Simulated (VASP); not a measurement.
# SmHf2H (Amm2) in VASP: a series of runs

The runs below take SmHf2H through single point, with PBE.

Everything below comes from runs of VASP 6.6.1. Logs are shortened: lines on timing, memory, paths and dates and some standing lists are left out, and cuts for length are marked.

### 1 The cell of the first run

Symmetry: Amm2, No. 38, orthorhombic system. Conventional cell: a = 3.185 Å, b = 3.154 Å, c = 15.799 Å, α = 90.00°, β = 90.00°, γ = 90.00°. Sm (site symmetry mm2) has 4 Sm at 3.15 to 3.18 Å and 6 Hf at 3.40 to 3.56 Å and 2 H at 3.62 Å within 4.2 Å. Hf (site symmetry mm2) has 4 H at 2.24 Å and 8 Hf at 3.11 to 3.18 Å within 3.2 Å. Hf (site symmetry mm2) has 1 H at 2.09 Å within 2.8 Å. Within 2.8 Å of H (site symmetry mm2) lie 5 Hf at 2.09 to 2.24 Å.

The cell was built from a structure type or drawn by symmetry, and may not be a known phase.

### 2 Single point, PBE

Contents of INCAR:

```
SYSTEM = SmHf2H
PREC = Accurate
ENCUT = 500
EDIFF = 1E-6
ISMEAR = 0
SIGMA = 0.1
LREAL = .False.
LASPH = .True.
NELM = 200
ALGO = Normal
ISIF = 2
LWAVE = .False.
LCHARG = .True.
GGA = PE
LELF = .True.
LVHAR = .True.
NBANDS = 24
GGA_COMPAT = .False.
LMAXMIX = 6
```

Contents of KPOINTS:

```
Automatic mesh
0
Gamma
  6 6 6
  0 0 0
```

Contents of POSCAR:

```
SmHf2H
1.0
    3.1849039119      0.0000000000      0.0000000000
    0.0000000000      1.5772366613      7.8994301679
    0.0000000000     -1.5772366613      7.8994301679
Sm Hf H
1 2 1
Direct
    1.0000000000      0.9384954799      0.9384954799
    1.0000000000      0.6404510916      0.6404510916
    0.5000000000      0.2767500962      0.2767500962
    0.5000000000      0.1443022922      0.1443022922
```

Potentials or basis: VASP PAW PBE potentials, release 64 (Sm_3, Hf_pv, H), 4f in core.

The run is started by

```console
> cat potpaw_PBE.64/Sm_3/POTCAR potpaw_PBE.64/Hf_pv/POTCAR potpaw_PBE.64/H/POTCAR > POTCAR
> mpirun -np 1 vasp_std > vasp.out
```

OUTCAR:

```text
SYSTEM = SmHf2H
   PREC = Accurate
   ENCUT = 500
   EDIFF = 1E-6
   ISMEAR = 0
   LREAL = .False.
   LASPH = .True.
   NELM = 200
   ISIF = 2
   GGA = PE

 ion  position               nearest neighbor table
   1  0.000  0.938  0.938-   3 3.40   3 3.40   3 3.40   3 3.40   2 3.56   2 3.56
   2  0.000  0.640  0.640-   4 2.24   4 2.24   4 2.24   4 2.24   3 3.11   3 3.11   3 3.11   3 3.11
                             1 3.56   1 3.56
   3  0.500  0.277  0.277-   4 2.09   2 3.11   2 3.11   2 3.11   2 3.11   1 3.40   1 3.40   1 3.40
                             1 3.40
   4  0.500  0.144  0.144-   3 2.09   2 2.24   2 2.24   2 2.24   2 2.24

  LATTYP: Found a base centered orthorhombic cell.
 ALAT       =     3.1544733226
 B/A-ratio  =     5.0083987785
 C/A-ratio  =     1.0096468051

  Lattice vectors:

 A1 = (   0.0000000000,   1.5772366613,  -7.8994301679)
 A2 = (   0.0000000000,   1.5772366613,   7.8994301679)
 A3 = (   3.1849039119,   0.0000000000,   0.0000000000)

Analysis of symmetry for initial positions (statically):
=====================================================================
 Subroutine PRICEL returns:
 Original cell was already a primitive cell.

 Routine SETGRP: Setting up the symmetry group for a
 base centered orthorhombic supercell.

 Subroutine GETGRP returns: Found  4 space group operations
 (whereof  4 operations were pure point group operations)
 out of a pool of  8 trial point group operations.

The static configuration has the point symmetry C_2v.

Analysis of symmetry for dynamics (positions and initial velocities):
=====================================================================
 Subroutine PRICEL returns:
 Original cell was already a primitive cell.

 Routine SETGRP: Setting up the symmetry group for a
 base centered orthorhombic supercell.

 Subroutine GETGRP returns: Found  4 space group operations
 (whereof  4 operations were pure point group operations)
 out of a pool of  8 trial point group operations.

The dynamic configuration has the point symmetry C_2v.

 Subroutine INISYM returns: Found  4 space group operations
 (whereof  4 operations are pure point group operations),
 and found     1 'primitive' translations

----------------------------------------------------------------------------------------

                                     Primitive cell

  volume of cell :      79.3632

  direct lattice vectors                    reciprocal lattice vectors
     3.184903912  0.000000000  0.000000000     0.313981215  0.000000000  0.000000000
     0.000000000  1.577236661  7.899430168     0.000000000  0.317010131  0.063295705
[... 92 lines left out ...]
   NSW    =      0    number of steps for IOM
   IBRION =     -1    ionic relax: 0-MD 1-quasi-New 2-CG
   NFREE  =      0    steps in history (QN), initial steepest desc. (CG)
   ISIF   =      2    stress and relaxation
   ISYM   =      2    0-nonsym 1-usesym 2-fastsym
   POTIM  = 0.5000    time-step for ionic-motion
   TEBEG  =    0.0;   TEEND  =   0.0 temperature during run
   PSTRESS=    0.0 pullay stress
   NELECT =      32.0000    total number of electrons
   NUPDOWN=      -1.0000    fix difference up-down
   EMIN   =  10.00;   EMAX   =-10.00  energy-range for DOS
   EFERMI =   0.00;   METHOD = LEGACY
   ISMEAR =     0;   SIGMA  =   0.10  broadening in eV -4-tet -1-fermi 0-gaus
   EFERMI_NEDOS =   21; number of points for ismear=-14 and -15
   IALGO  =     38    algorithm
   IMIX   =      4    mixing-type and parameters
     AMIX     =   0.40;   BMIX     =  1.00
     AMIX_MAG =   1.60;   BMIX_MAG =  1.00
  volume/ion in A,a.u.               =      19.84       133.89
  Fermi-wavevector in a.u.,A,eV,Ry     =   1.209442  2.285515 19.901933  1.462751
  Thomas-Fermi vector in A             =   2.345020
   LORBIT       =      0    0 simple, 1 ext, 2 COOP (PROOUT), +10 PAW based schemes
   GGA     = PE    functional components
   LHFCALC =     F    Hartree Fock is set to
   AEXX    =    0.0000 exact exchange contribution
   IVDW    =     0    specifies the selected vdW correction
   LEPSILON=     F    determine dielectric tensor
   LRPA    =     F    only Hartree local field effects (RPA)
 non-spin polarized calculation
 Gauss-broadening in eV      SIGMA  =   0.10
  energy-cutoff  :      500.00
  volume of cell :       79.36
 maximum number of plane-waves:      2044
 NGX is ok and might be reduce to    24
   NGX = 11   NGY = 29   NGZ = 29

 number of electron      32.0000000 magnetization

 Free energy of the ion-electron system (eV)
  ---------------------------------------------------
  ext. energy  EPLUGINS =         0.00000000
  ---------------------------------------------------
  free energy    TOTEN  =       -27.70393399 eV

  energy without entropy =      -27.68235520  energy(sigma->0) =      -27.69314460

 E-fermi :   4.2383     XC(G=0): -10.7278

 val. band max:        4.2312563653   @ k =   0.5000   0.5000   0.3333
 cond. band min:       4.2602421409   @ k =   0.5000   0.3333   0.1667
 fundamental gap:      0.0289857756
 Fermi energy:         4.2383031273

 k-point     1 :       0.0000    0.0000    0.0000
  band No.  band energies     occupation
      1     -36.5331      2.00000
      2     -26.8460      2.00000
      3     -26.6232      2.00000
      4     -26.5635      2.00000
      5     -26.3541      2.00000
      6     -26.2014      2.00000
[... 637 lines left out ...]
     23       8.1259      0.00000
     24       8.5818      0.00000

 [... further k-points ...]

------------------------ aborting loop because EDIFF is reached ----------------------------------------

  FORCE on cell =-STRESS in cart. coord.  units (eV):
  Direction    XX          YY          ZZ          XY          YZ          ZX
  --------------------------------------------------------------------------------------
  -------------------------------------------------------------------------------------
  Total        0.4983457      0.5862824      0.6344999      0.0000000      0.0000000      0.0000000
  in kB       10.0605640     11.8358244     12.8092349      0.0000000      0.0000000      0.0000000
  external PRESSURE =      11.5685411 kB  Pullay stress =       0.0000000 kB

 VOLUME and BASIS-vectors are now :
 -----------------------------------------------------------------------------
  energy-cutoff  :      500.00
  volume of cell :       79.36
      direct lattice vectors                 reciprocal lattice vectors
     3.184903912  0.000000000  0.000000000     0.313981215  0.000000000  0.000000000
     0.000000000  1.577236661  7.899430168     0.000000000  0.317010131  0.063295705
     0.000000000 -1.577236661  7.899430168     0.000000000 -0.317010131  0.063295705

 POSITION                                       TOTAL-FORCE (eV/Angst)
 -----------------------------------------------------------------------------------
      0.00000      0.00000     14.82716         0.000000      0.000000      0.038146
      0.00000      0.00000     10.11840         0.000000      0.000000     -0.302833
      1.59245      0.00000      4.37234         0.000000      0.000000      0.223776
      1.59245      0.00000      2.27981         0.000000      0.000000      0.040911
 -----------------------------------------------------------------------------------
    total drift:                                0.000000     -0.000000     -0.000384

  FREE ENERGIE OF THE ION-ELECTRON SYSTEM (eV)
  ---------------------------------------------------
  free  energy   TOTEN  =       -27.7039339899 eV

  energy  without entropy=      -27.6823552041  energy(sigma->0) =      -27.69314460
```

stdout:

```text
POSCAR found type information on POSCAR SmHfH
 POSCAR found :  3 types and       4 ions
 scaLAPACK will be used
 LDA part: xc-table for (Slater+PW92), standard interpolation
 POSCAR, INCAR and KPOINTS ok, starting setup
 FFT: planning ... GRIDC
 FFT: planning ... GRID_SOFT
 FFT: planning ... GRID
 WAVECAR not read
 entering main loop
```

It took 1.7 min on 1 thread of Intel Xeon 6975P-C (Granite Rapids), shared host; peak memory 0.34 GiB.

Results:

- Free energy: -27.7039 eV
- Pressure: 1.2 GPa
- Largest force: 0.303 eV/Å
- Band gap on the k mesh: zero (bands 16 and 17 overlap by 0.44 eV)

Forces on the atoms (eV/Å):
```
Sm   0.000  0.000  0.038
Hf   0.000  0.000 -0.303
Hf   0.000  0.000  0.224
H    0.000  0.000  0.041
```

Caveat: spin-orbit coupling is left out, which moves the levels of the heavy elements; the 4f electrons are frozen in the core, so they carry no moment and show no levels.

### 3 Single point, PBE

This run uses another cell than the first one, of 19.88 Å³/atom.

Contents of INCAR:

```
PREC = Accurate
ENCUT = 500
EDIFF = 1E-6
ISMEAR = 0
SIGMA = 0.1
LREAL = F
LASPH = T
NELM = 200
ALGO = Normal
ISIF = 2
LWAVE = F
LCHARG = F
GGA = PE
NBANDS = 24
GGA_COMPAT = F
LMAXMIX = 6
```

Contents of KPOINTS:

```
regular mesh
0
Gamma
  6 6 6
```

Contents of POSCAR:

```
SmHf2H
1.0
    3.1993933935      0.0000000000      0.0000000000
    0.0000000000      1.5864650645      7.8340645006
    0.0000000000     -1.5864650645      7.8340645006
Sm Hf H
1 2 1
Direct
    0.0000000000      0.0614302787      0.0614302787
    0.0000000000      0.3619097593      0.3619097593
    0.5000000000      0.7217342520      0.7217342520
    0.5000000000      0.8549267500      0.8549267500
```

Potentials or basis: VASP PAW PBE potentials, release 64 (Sm_3, Hf_pv, H), 4f in core.

The run is started by

```console
> cat potpaw_PBE.64/Sm_3/POTCAR potpaw_PBE.64/Hf_pv/POTCAR potpaw_PBE.64/H/POTCAR > POTCAR
> mpirun -np 1 vasp_std > vasp.out
```

OUTCAR:

```text
PREC = Accurate
   ENCUT = 500
   EDIFF = 1E-6
   ISMEAR = 0
   LREAL = F
   LASPH = T
   NELM = 200
   ISIF = 2
   GGA = PE

 ion  position               nearest neighbor table
   1  0.000  0.061  0.061-   3 3.37   3 3.37   3 3.37   3 3.37   2 3.51   2 3.51
   2  0.000  0.362  0.362-   4 2.26   4 2.26   4 2.26   4 2.26   3 3.15   3 3.15   3 3.15   3 3.15
                             1 3.51   1 3.51
   3  0.500  0.722  0.722-   4 2.09   2 3.15   2 3.15   2 3.15   2 3.15   1 3.37   1 3.37   1 3.37
                             1 3.37
[... 853 lines left out ...]
  --------------------------------------------------------------------------------------
  -------------------------------------------------------------------------------------
  Total       -0.0564667     -0.1003901      0.7475171      0.0000000      0.0000000      0.0000000
  in kB       -1.1375957     -2.0224887     15.0597029      0.0000000      0.0000000      0.0000000
  external PRESSURE =       3.9665395 kB  Pullay stress =       0.0000000 kB

 VOLUME and BASIS-vectors are now :
 -----------------------------------------------------------------------------
  energy-cutoff  :      500.00
  volume of cell :       79.53
      direct lattice vectors                 reciprocal lattice vectors
     3.199393393  0.000000000  0.000000000     0.312559250  0.000000000  0.000000000
     0.000000000  1.586465065  7.834064501     0.000000000  0.315166095  0.063823830
     0.000000000 -1.586465065  7.834064501     0.000000000 -0.315166095  0.063823830

 POSITION                                       TOTAL-FORCE (eV/Angst)
 -----------------------------------------------------------------------------------
      0.00000      0.00000      0.96250         0.000000      0.000000     -0.024797
      0.00000      0.00000      5.67045         0.000000      0.000000     -0.044107
      1.59970      0.00000     11.30823         0.000000      0.000000      0.055790
      1.59970      0.00000     13.39510         0.000000      0.000000      0.013114
 -----------------------------------------------------------------------------------
    total drift:                                0.000000      0.000000      0.000356

  FREE ENERGIE OF THE ION-ELECTRON SYSTEM (eV)
  ---------------------------------------------------
  free  energy   TOTEN  =       -27.7075615871 eV

  energy  without entropy=      -27.6878446935  energy(sigma->0) =      -27.69770314
```

stdout:

```text
POSCAR found type information on POSCAR SmHfH
 POSCAR found :  3 types and       4 ions
 scaLAPACK will be used
 LDA part: xc-table for (Slater+PW92), standard interpolation
 POSCAR, INCAR and KPOINTS ok, starting setup
 FFT: planning ... GRIDC
 FFT: planning ... GRID_SOFT
 FFT: planning ... GRID
 WAVECAR not read
 entering main loop
```

Run time: 81 s. Hardware: 1 thread of Intel Xeon 6975P-C (Granite Rapids), shared host; peak memory 0.34 GiB.

Results:

```
Free energy            : -27.7076 eV
Pressure               : 0.4 GPa
Largest force          : 0.056 eV/Å
Band gap on the k mesh : zero (bands 16 and 17 overlap by 0.43 eV)
```

Forces in eV/Å, atoms in the order of the input:
```
Sm   0.000  0.000 -0.025
Hf   0.000  0.000 -0.044
Hf   0.000  0.000  0.056
H    0.000  0.000  0.013
```

Stress tensor (GPa, compression positive):
```
-0.11  0.00  0.00
 0.00 -0.20  0.00
 0.00  0.00  1.51
```

Caveat: spin-orbit coupling is left out, which moves the levels of the heavy elements; the 4f electrons are frozen in the core, so they carry no moment and show no levels.

### 4 Single point, PBE

This run uses another cell than the first one, of 19.97 Å³/atom.

Contents of INCAR:

```
  PREC = Accurate
  ENCUT = 500
  EDIFF = 1E-6
  ISMEAR = 0
  SIGMA = 0.1
  LREAL = F
  LASPH = T
  NELM = 200
  ALGO = Normal
  ISIF = 2
  LWAVE = F
  LCHARG = F
  GGA = PE
  NBANDS = 24
  GGA_COMPAT = F
  LMAXMIX = 6
```

KPOINTS is that of step 3.

Contents of POSCAR:

```
SmHf2H
1.0
    3.1961051977      0.0000000000      0.0000000000
    0.0000000000      1.5832317575      7.8943912324
    0.0000000000     -1.5832317575      7.8943912324
Sm Hf H
1 2 1
Direct
    0.0000000000      0.0616866978      0.0616866978
    0.0000000000      0.3618648068      0.3618648068
    0.5000000000      0.7218471845      0.7218471845
    0.5000000000      0.8546023509      0.8546023509
```

The run is started by

```console
> cat potpaw_PBE.64/Sm_3/POTCAR potpaw_PBE.64/Hf_pv/POTCAR potpaw_PBE.64/H/POTCAR > POTCAR
> mpirun -np 1 vasp_std > vasp.out
```

It took 74 s on 1 thread of Intel Xeon 6975P-C (Granite Rapids), shared host; peak memory 0.34 GiB.

It converged, with:

- Free energy: -27.7117 eV
- Pressure: 0.0 GPa
- Largest force: 0.088 eV/Å
- Band gap on the k mesh: zero (bands 16 and 17 overlap by 0.41 eV)

Forces on the atoms (eV/Å):
```
Sm   0.000  0.000 -0.033
Hf   0.000  0.000 -0.048
Hf   0.000  0.000  0.088
H    0.000  0.000 -0.008
```

Stress tensor (GPa, compression positive):
```
-0.18  0.00  0.00
 0.00 -0.16  0.00
 0.00  0.00  0.48
```

Levels at points of the mesh, in eV from the Fermi level:
```tsv
k point	band 13	band 14	band 15	band 16	band 17	band 18	band 19	band 20
(0.00, 0.00, 0.00)	-2.77	-1.96	-0.94	-0.74	0.34	1.44	1.63	1.73
(0.50, 0.00, 0.00)	-3.15	-1.61	-0.37	0.03	0.09	0.55	1.06	1.75
(0.00, 0.50, 0.00)	-2.84	-1.60	-0.71	-0.08	0.10	0.79	0.92	1.16
(0.50, 0.50, 0.00)	-2.30	-1.71	-1.65	-0.41	0.11	1.52	1.97	2.30
(0.00, 0.50, 0.50)	-3.11	-1.95	-0.86	-0.29	0.32	1.56	1.78	1.87
(0.50, 0.50, 0.50)	-2.59	-1.55	-1.15	-0.19	0.59	0.88	1.10	1.27
```

Caveat: spin-orbit coupling is left out, which moves the levels of the heavy elements; the 4f electrons are frozen in the core, so they carry no moment and show no levels.

### 5 Summary

| cell | gap on the mesh (eV) | pressure (GPa) | largest force (eV/Å) |
| --- | --- | --- | --- |
| a = 3.185, b = 8.055, c = 8.055 Å, angles 22.6, 90.0, 90.0°, 4 atoms, atomic positions A | none | 1.2 | 0.30 |
| a = 3.199, b = 7.993, c = 7.993 Å, angles 22.9, 90.0, 90.0°, 4 atoms, atomic positions B | none | 0.4 | 0.06 |
| a = 3.196, b = 8.052, c = 8.052 Å, angles 22.7, 90.0, 90.0°, 4 atoms, atomic positions B | none | 0.0 | 0.09 |

Alike in all rows: task single point; level PBE; potentials or basis VASP PAW PBE potentials, release 64 (Sm_3, Hf_pv, H), 4f in core; no spin polarisation; k mesh 6 × 6 × 6; cutoff (eV) 500; smearing gaussian 0.1 eV.

Caveats: spin-orbit coupling is left out, which moves the levels of the heavy elements; the 4f electrons are frozen in the core, so they carry no moment and show no levels.

Total energies depend on the potentials used, so only differences within one code and one set of settings carry meaning.
